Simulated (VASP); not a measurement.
Write the native input for VASP 6.6.1 that does the following.

* Task: relaxation of shape and atoms at fixed volume
* Functional: PBE
* Potentials or basis: VASP PAW PBE potentials, release 64 (Mg, H, Mo_sv)
* Cutoff: 600 eV
* k mesh: 12 × 12 × 8
* Occupations: gaussian, width 0.1 eV
* Spin: no spin polarisation
* Dipole correction: no
* Further INCAR settings: ALGO = Normal; EDIFF = 1e-06; IBRION = 2; EDIFFG = -0.01; NSW = 50; ISIF = 4

The structure of MgMoH4 lies in POSCAR:

```
MgMoH4
1.0
    3.0881878039      0.0000000000      0.0000000000
    0.0000000000      3.0881878039      0.0000000000
    0.0000000000      0.0000000000      4.3836637129
Mg H Mo
1 4 1
Direct
    0.5000000000      0.5000000000      0.5000000000
    0.5000000000      0.0000000000      0.2295600767
    0.0000000000      0.5000000000      0.7704399233
    0.5000000000      0.0000000000      0.7704399233
    0.0000000000      0.5000000000      0.2295600767
    0.0000000000      0.0000000000      0.0000000000
```

These files were run (other wordings do the same):

INCAR

```
SYSTEM = MgMoH4
PREC     = Accurate       ! precision mode
ENCUT    = 600            ! plane-wave cutoff, eV
EDIFF    = 1E-6           ! SCF threshold, eV
ISMEAR   = 0              ! smearing method
SIGMA    = 0.1            ! smearing width, eV
LREAL    = .False.        ! projectors in reciprocal space
LASPH    = .True.         ! aspherical terms in the spheres
NELM     = 60             ! most SCF steps
ALGO     = Normal         ! electronic algorithm
ISIF     = 4              ! what is computed and relaxed
LWAVE    = .False.        ! write WAVECAR
LCHARG   = .False.        ! write CHGCAR
GGA      = PE             ! functional
IBRION   = 2              ! ionic algorithm
NSW      = 50             ! ionic steps
EDIFFG   = -0.01          ! ionic threshold
```

KPOINTS

```
regular mesh
0
Gamma
  12 12 8
  0 0 0
```

Potentials or basis: VASP PAW PBE potentials, release 64 (Mg, H, Mo_sv).

Launch:

```sh
$ cat potpaw_PBE.64/Mg/POTCAR potpaw_PBE.64/H/POTCAR potpaw_PBE.64/Mo_sv/POTCAR > POTCAR
$ mpirun -np 1 vasp_std > vasp.out
```

Results of the run:

```json
{"Energy gained by relaxing": "0.4 meV/atom", "Ionic steps": "3", "Pressure after relaxing": "13.0 GPa", "Band gap on the k mesh": "zero (bands 10 and 11 overlap by 0.86 eV)"}
```

Run time: 120 s on 1 thread of Intel(R) Xeon(R) Platinum 8488C (Sapphire Rapids) (shared host), peak memory 0.27 GiB.
